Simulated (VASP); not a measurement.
Crystal: Sn.

```
Sn
1.0
     0.00000    3.23334    3.23334
     3.23334    0.00000    3.23334
     3.23334    3.23334    0.00000
Sn
2
Direct
  0.00000 0.00000 0.00000
  0.25000 0.25000 0.25000
```

This isn't the form of Sn at room conditions, which is tetragonal (white tin).

Base run:

```yaml
Program: VASP 6.6.1
Functional: PBEsol
Potentials_or_basis: VASP PAW PBE potentials, release 64 (Sn_d)
Cutoff: 400 eV
k_mesh: 9 × 9 × 9
Occupations: fermi-dirac, width 0.05 eV
Spin: no spin polarisation
```

Its results: band gap on the k mesh zero (bands 14 and 15 overlap by 0.11 eV); pressure 1.5 GPa.

Problem. The run is repeated on the same cell with these changes: k mesh from 9 × 9 × 9 to 4 × 4 × 4. What comes out?

Solution. Band gap on the k mesh zero (bands 14 and 15 overlap by 0.13 eV); pressure 2.2 GPa.

Caveats: some runs use coarse meshes; the PAW data sets were made with another functional, which shifts forces and pressure a little; spin-orbit coupling is left out, which moves the levels of the heavy elements.

Cost: of two timed runs behind this (inputs of 2 atoms), the shorter took 9.2 s of wall time and the longer 30 s, on one MPI rank of Intel Xeon (Emerald Rapids) or Intel Xeon 8481C. Launch command: `mpirun -np 1 vasp_std > vasp.out`. The hosts were shared with other jobs.
